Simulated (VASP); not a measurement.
Input of a VASP 6.6.1 run:

The input INCAR:

```
PREC     = Accurate       # precision mode
ENCUT    = 520            # plane-wave cutoff, eV
EDIFF    = 1E-6           # SCF threshold, eV
ISMEAR   = -1             # smearing method
SIGMA    = 0.15           # smearing width, eV
LREAL    = Auto         
LASPH    = T              # aspherical terms in the spheres
NELM     = 100            # most SCF steps
ALGO     = Normal         # electronic algorithm
ISIF     = 2              # what is computed and relaxed
LWAVE    = F              # write WAVECAR
LCHARG   = F              # write CHGCAR
GGA      = PE             # functional
NBANDS   = 147            # bands
LUSENCCL = F
```

Contents of KPOINTS:

```
Automatic mesh
0
Gamma
  2 2 1
```

Contents of POSCAR:

```
HfW12C12Cl4
1.0
    5.7996800000      0.0000000000      0.0000000000
   -2.8998400000      5.0226700000      0.0000000000
    0.0000000000      0.0000000000     20.0938250000
W C Hf Cl
12 12 1 4
Direct
    0.0000000000      0.0000000000      0.0497665328
    0.0073549865      0.0191929790      0.1887296222
   -0.0107782927      0.0111693581      0.3325797851
   -0.0000000357      0.4999930316      0.0497665328
    0.0104783024      0.5259154991      0.1888739451
   -0.0078874235      0.5133922794      0.3358892595
    0.4999931031      0.0000000000      0.0497665328
    0.4934523921      0.0199893682      0.1887943187
    0.4838639326      0.0153304916      0.3342718472
    0.4999930673      0.4999930316      0.0497665328
    0.5010495487      0.5162791902      0.1897199762
    0.4860758156      0.5124366124      0.3323060692
    0.3333287235      0.1666643439      0.1203752894
    0.3483630214      0.2087336018      0.2551629667
    0.2995016621      0.1964293891      0.3881988621
    0.3333286877      0.6666573755      0.1203752894
    0.3252195132      0.6954070246      0.2623542307
    0.3161507481      0.6883390707      0.3931008656
    0.8333390689      0.1666643439      0.1203752894
    0.8349375415      0.1834482457      0.2620307483
    0.8154423846      0.1653901212      0.3892041460
    0.8333217908      0.6666573755      0.1203752894
    0.8365391037      0.6907481479      0.2554764959
    0.8120711110      0.6751588299      0.3892688425
    0.6913236574      0.4365606341      0.6628504030
    0.7653159239      0.2863218169      0.5582759878
    1.0280483451      0.8682035650      0.6714948498
    0.3296952297      0.5215552684      0.6691309395
    0.5741212333      0.2062249760      0.7686092618
```

Potentials or basis: VASP PAW PBE potentials, release 64 (W_sv, C, Hf_pv, Cl).

The run is started by

```bash
$ cat potpaw_PBE.64/W_sv/POTCAR potpaw_PBE.64/C/POTCAR potpaw_PBE.64/Hf_pv/POTCAR potpaw_PBE.64/Cl/POTCAR > POTCAR
$ mpirun -np 1 vasp_std > vasp.out
```

(1) Estimate the largest force.

(2) What does it give for the band gap on the k mesh?

Answers

(1) 3.220 eV/Å.

(2) zero (bands 127 and 128 overlap by 0.34 eV).

Caveat: the k points lie up to 0.63 Å⁻¹ apart; there is no dipole correction, which matters where the two faces differ; spin-orbit coupling is left out, which moves the levels of the heavy elements.

The PBE single point behind this (29 atoms in its input) needed 3.2 min of wall time on one NVIDIA H100 GPU, with one MPI rank of AMD EPYC 7R13 (Zen 3). The host and GPU were shared with other jobs.
